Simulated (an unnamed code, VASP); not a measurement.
Hf2H5: VASP beside the unnamed code

```
CELL_PARAMETERS angstrom
-2.55581 2.55581 5.11162
2.55581 -2.55581 5.11162
2.55581 2.55581 -5.11162
ATOMIC_POSITIONS crystal
Hf 0.25000 0.25000 0.00000
Hf 0.75000 0.75000 0.00000
Hf 0.50000 0.00000 0.50000
Hf 0.00000 0.50000 0.50000
H 0.87500 0.37500 0.00000
H 0.12500 0.62500 0.00000
H 0.37500 0.37500 0.50000
H 0.75000 0.25000 0.50000
H 0.62500 0.62500 0.50000
H 0.62500 0.12500 0.00000
H 0.87500 0.87500 0.50000
H 0.12500 0.12500 0.50000
H 0.37500 0.87500 0.00000
H 0.00000 0.00000 0.00000
```

Alike in both runs: task relaxation of cell and atoms; functional PBE; k mesh 5 × 5 × 5; occupations gaussian, width 0.2 eV; no spin polarisation.

```csv
,VASP,unnamed code
version,VASP 6.6.1,unnamed code
potentials or method,"VASP PAW PBE potentials, release 64 (Hf_pv, H), cutoff 600 eV","scalar-relativistic, plane waves, PAW"
valence electrons in the cell,50,114
```

```csv
,VASP,unnamed code,unnamed code less VASP
"gap on the k mesh at the Fermi level, each at its own relaxed structure (eV)",none,none,-
relaxed volume (Å³/atom),7.69,7.67,-0.019
relaxed cell length with the largest relative difference (Å),5.816,5.795,-0.0209
```

A gap of «none» marks a metal or a gap that the smearing closes. VASP's potentials hold 50 valence electrons a cell and the unnamed code's 114, so a difference there can come from the potentials and not from the codes.

Spin-orbit coupling is off throughout. Noted on VASP's run: the volume moved by over 15 %.

Time and hardware:

|  | VASP | unnamed code |
| --- | --- | --- |
| wall time | not given | 72 s |
| run on | 1 core | 1 thread |
| processor | AMD EPYC 9R45 (Zen 5) | Intel Xeon at 2.7 GHz |
| launch command | `mpirun -np 1 vasp_std > vasp.out` | `dft run input.yaml --threads 1 --pin off --max-ram 2560MiB --backend cpu --events-out ev --progress --plain --runs-dir out` |

Each run was timed once on a host shared with other jobs, which can slow it. The unnamed code's time covers its whole relaxation, of 5 steps. The unnamed code was a development build.
